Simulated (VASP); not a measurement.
Runs of VASP 6.6.1 on Al2Au. The structure is that of space group Fm-3m (No. 225), or close to it. The cells are those of the table. 

```tsv
task	cell	gap on the mesh (eV)	pressure (GPa)
relaxation of cell and atoms	relaxed from a = 4.246 Å, angles 60.0°, 3 atoms	none	0.0
single point	a = 4.253 Å, angles 60.0°, 3 atoms	none	-3.1
single point	a = 4.125 Å, angles 60.0°, 3 atoms	none	9.0
single point	a = 4.211 Å, angles 60.0°, 3 atoms	none	(b)
single point	a = 4.334 Å, angles 60.0°, 3 atoms	none	(a)
single point	a = 4.081 Å, angles 60.0°, 3 atoms	none	14.6
```

Alike in all rows: level LDA; potentials or basis VASP PAW LDA potentials, release 64 (Al, Au); no spin polarisation; k mesh 12 × 12 × 12; cutoff (eV) 500; smearing gaussian 0.1 eV.

Problem. Estimate the missing entries.

Solution. (a) -8.3; (b) 0.3.

Caveats: spin-orbit coupling is left out, which moves the levels of the heavy elements; the cell stands under tension (at least some runs); the cell stands under pressure (at least some runs).

A k mesh can miss the band edges, and the runs leave out spin-orbit coupling on Au.

A gap of «none» marks levels without a gap at the run's occupations.

Wall-clock times with 3 atoms in the input: LDA single point (5 runs), 14 to 54 s each; LDA cell relaxation, 90 s. They ran on one MPI rank of various AMD EPYC and Intel Xeon processors. Launch command: `mpirun -np 1 vasp_std > vasp.out`. This isn't a like-for-like benchmark. The hosts were shared with other jobs, which can slow a run.
